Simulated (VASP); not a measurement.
# CdS (I-4m2) in VASP: relaxation of the atoms with PBE

Aim: the relaxation of the atoms of CdS with PBE.

Everything below comes from runs of VASP 6.6.1. Logs are shortened: lines on timing, memory, paths and dates and some standing lists are left out, and cuts for length are marked.

## Step 1: The cell of the first run

The structure is tetragonal, space group I-4m2 (No. 119). The conventional cell has a = 4.149 Å, b = 4.149 Å, c = 6.010 Å, α = 90.00°, β = 90.00°, γ = 90.00°. Within 3.4 Å of Cd (site symmetry -4m2) lie 4 S at 2.56 Å. S (site symmetry -4m2) has 4 Cd at 2.56 Å within 3.4 Å.

## Step 2: Relaxation of the atoms, PBE (strained cell)

Input file INCAR:

```
SYSTEM = CdS
ALGO = Normal ; EDIFF = 1E-7
EDIFFG = -0.002 ; ENCUT = 450
GGA = PE ; GGA_COMPAT = .False.
IBRION = 2 ; ISIF = 2
ISMEAR = 0 ; LASPH = .True.
LCHARG = .False. ; LREAL = .False.
LWAVE = .False. ; NELM = 120
NELMIN = 4 ; NSW = 60
PREC = Accurate ; SIGMA = 0.02
```

Input file KPOINTS:

```
k-points
0
Gamma
  8 8 8
  0 0 0
```

Input file POSCAR:

```
CdS
1.0
    0.0000000000      2.9337503887      3.0051297508
    2.9337503887      0.0000000000      3.0051297508
    2.9337503887      2.9337503887      0.0000000000
Cd S
1 1
Direct
    0.0000000000      0.0000000000      0.0000000000
    0.2500000000      0.2500000000      0.2500000000
```

Potentials or basis: VASP PAW PBE potentials, release 64 (Cd, S).

Started as:

```
$ cat potpaw_PBE.64/Cd/POTCAR potpaw_PBE.64/S/POTCAR > POTCAR
$ mpirun -np 1 vasp_std > vasp.out
```

OUTCAR:

```text
SYSTEM = CdS
   EDIFF = 1E-7
   EDIFFG = -0.002
   ENCUT = 450
   GGA = PE
   IBRION = 2
   ISIF = 2
   ISMEAR = 0
   LASPH = .True.
   LREAL = .False.
   NELM = 120
   NELMIN = 4
   NSW = 60
   PREC = Accurate

 ion  position               nearest neighbor table
   1  0.000  0.000  0.000-   2 2.56   2 2.56   2 2.56   2 2.56
   2  0.250  0.250  0.250-   1 2.56   1 2.56   1 2.56   1 2.56

  LATTYP: Found a body centered tetragonal cell.
 ALAT       =     4.1489495883
 C/A-ratio  =     1.4486219641

  Lattice vectors:

 A1 = (  -2.9337503887,   0.0000000000,   3.0051297508)
 A2 = (   2.9337503887,   0.0000000000,   3.0051297508)
 A3 = (   0.0000000000,   2.9337503887,  -3.0051297508)

Analysis of symmetry for initial positions (statically):
=====================================================================
 Subroutine PRICEL returns:
 Original cell was already a primitive cell.

 Routine SETGRP: Setting up the symmetry group for a
 body centered tetragonal supercell.

 Subroutine GETGRP returns: Found  8 space group operations
 (whereof  8 operations were pure point group operations)
 out of a pool of 16 trial point group operations.

The static configuration has the point symmetry D_2d.

Analysis of symmetry for dynamics (positions and initial velocities):
=====================================================================
 Subroutine PRICEL returns:
 Original cell was already a primitive cell.

 Routine SETGRP: Setting up the symmetry group for a
 body centered tetragonal supercell.

 Subroutine GETGRP returns: Found  8 space group operations
 (whereof  8 operations were pure point group operations)
 out of a pool of 16 trial point group operations.

The dynamic configuration has the point symmetry D_2d.

 Subroutine INISYM returns: Found  8 space group operations
 (whereof  8 operations are pure point group operations),
 and found     1 'primitive' translations

----------------------------------------------------------------------------------------

                                     Primitive cell

  volume of cell :      51.7297

  direct lattice vectors                    reciprocal lattice vectors
     0.000000000  2.933750389  3.005129751    -0.170430314  0.170430314  0.166382167
     2.933750389  0.000000000  3.005129751     0.170430314 -0.170430314  0.166382167
     2.933750389  2.933750389  0.000000000     0.170430314  0.170430314 -0.166382167

  length of vectors
     4.199725725  4.199725725  4.148949588     0.292875416  0.292875416  0.292875416
[... 93 lines left out ...]
   NUPDOWN=      -1.0000    fix difference up-down
   EMIN   =  10.00;   EMAX   =-10.00  energy-range for DOS
   EFERMI =   0.00;   METHOD = LEGACY
   ISMEAR =     0;   SIGMA  =   0.02  broadening in eV -4-tet -1-fermi 0-gaus
   EFERMI_NEDOS =   21; number of points for ismear=-14 and -15
   IALGO  =     38    algorithm
   IMIX   =      4    mixing-type and parameters
     AMIX     =   0.40;   BMIX     =  1.00
     AMIX_MAG =   1.60;   BMIX_MAG =  1.00
  volume/ion in A,a.u.               =      25.86       174.54
  Fermi-wavevector in a.u.,A,eV,Ry     =   1.151470  2.175962 18.039724  1.325882
  Thomas-Fermi vector in A             =   2.288127
   LORBIT       =      0    0 simple, 1 ext, 2 COOP (PROOUT), +10 PAW based schemes
   GGA     = PE    functional components
   LHFCALC =     F    Hartree Fock is set to
   AEXX    =    0.0000 exact exchange contribution
   IVDW    =     0    specifies the selected vdW correction
   LEPSILON=     F    determine dielectric tensor
   LRPA    =     F    only Hartree local field effects (RPA)
 conjugate gradient relaxation of ions
 non-spin polarized calculation
 Gauss-broadening in eV      SIGMA  =   0.02
  energy-cutoff  :      450.00
  volume of cell :       51.73
 maximum number of plane-waves:      1134
 NGX is ok and might be reduce to    30

 number of electron      17.9999992 magnetization

 Free energy of the ion-electron system (eV)
  ---------------------------------------------------
  ext. energy  EPLUGINS =         0.00000000
  ---------------------------------------------------
  free energy    TOTEN  =        -6.14412862 eV

  energy without entropy =       -6.14412862  energy(sigma->0) =       -6.14412862

 E-fermi :   1.1092     XC(G=0):  -8.9562

 val. band max:        0.9896801771   @ k =   0.0000   0.0000   0.0000
 cond. band min:       2.0208115286   @ k =   0.0000   0.0000   0.0000
 fundamental gap:      1.0311313515
 Fermi energy:         1.1092406855

 k-point     1 :       0.0000    0.0000    0.0000
  band No.  band energies     occupation
      1     -11.1555      2.00000
      2      -6.6300      2.00000
      3      -6.6157      2.00000
      4      -6.6157      2.00000
      5      -6.2000      2.00000
      6      -6.1927      2.00000
      7       0.9172      2.00000
      8       0.9897      2.00000
      9       0.9897      2.00000
     10       2.0208      0.00000
     11       7.5197      0.00000
     12       7.5202      0.00000
     13       7.5202      0.00000
[... 354 lines left out ...]
  band No.  band energies     occupation
      1     -10.8321      2.00000
      2      -6.5193      2.00000
      3      -6.4962      2.00000
      4      -6.2613      2.00000
      5      -6.1617      2.00000
      6      -6.0998      2.00000
      7      -2.2528      2.00000
      8       0.0835      2.00000
      9       0.1488      2.00000
     10       4.3859      0.00000
     11       6.9541      0.00000
     12       8.0445      0.00000
     13       8.4624      0.00000

 [... further k-points ...]

------------------------ aborting loop because EDIFF is reached ----------------------------------------

  FORCE on cell =-STRESS in cart. coord.  units (eV):
  Direction    XX          YY          ZZ          XY          YZ          ZX
  --------------------------------------------------------------------------------------
  -------------------------------------------------------------------------------------
  Total        0.2059250      0.2059250      0.0508635      0.0000000     -0.0000000     -0.0000000
  in kB        6.3779341      6.3779341      1.5753496      0.0000000     -0.0000000     -0.0000000
  external PRESSURE =       4.7770726 kB  Pullay stress =       0.0000000 kB

 VOLUME and BASIS-vectors are now :
 -----------------------------------------------------------------------------
  energy-cutoff  :      450.00
  volume of cell :       51.73
      direct lattice vectors                 reciprocal lattice vectors
     0.000000000  2.933750389  3.005129751    -0.170430314  0.170430314  0.166382167
     2.933750389  0.000000000  3.005129751     0.170430314 -0.170430314  0.166382167
     2.933750389  2.933750389  0.000000000     0.170430314  0.170430314 -0.166382167

 POSITION                                       TOTAL-FORCE (eV/Angst)
 -----------------------------------------------------------------------------------
      0.00000      0.00000      0.00000        -0.000000     -0.000000     -0.000000
      1.46688      1.46688      1.50256         0.000000      0.000000      0.000000
 -----------------------------------------------------------------------------------
    total drift:                               -0.000000     -0.000000     -0.000000

  FREE ENERGIE OF THE ION-ELECTRON SYSTEM (eV)
  ---------------------------------------------------
  free  energy   TOTEN  =        -6.1441286209 eV

  energy  without entropy=       -6.1441286209  energy(sigma->0) =       -6.14412862

 reached required accuracy - stopping structural energy minimisation
```

It took 45 s on 1 thread of Oxide Virtual Turin-like, shared host; peak memory 0.15 GiB.

What came out:

```yaml
Free_energy: -6.1441 eV
Pressure_after_relaxing: 0.5 GPa
Band_gap_on_the_k_mesh: 1.03 eV
```

Final structure:
```xyz
2
Lattice="0.0000 2.9338 3.0051 2.9338 0.0000 3.0051 2.9338 2.9338 0.0000" Properties=species:S:1:pos:R:3 pbc="T T T"
Cd    0.0000    0.0000    0.0000
S     1.4669    1.4669    1.5026
```

Caveat: the cell differs from its parent crystal (strained cell).
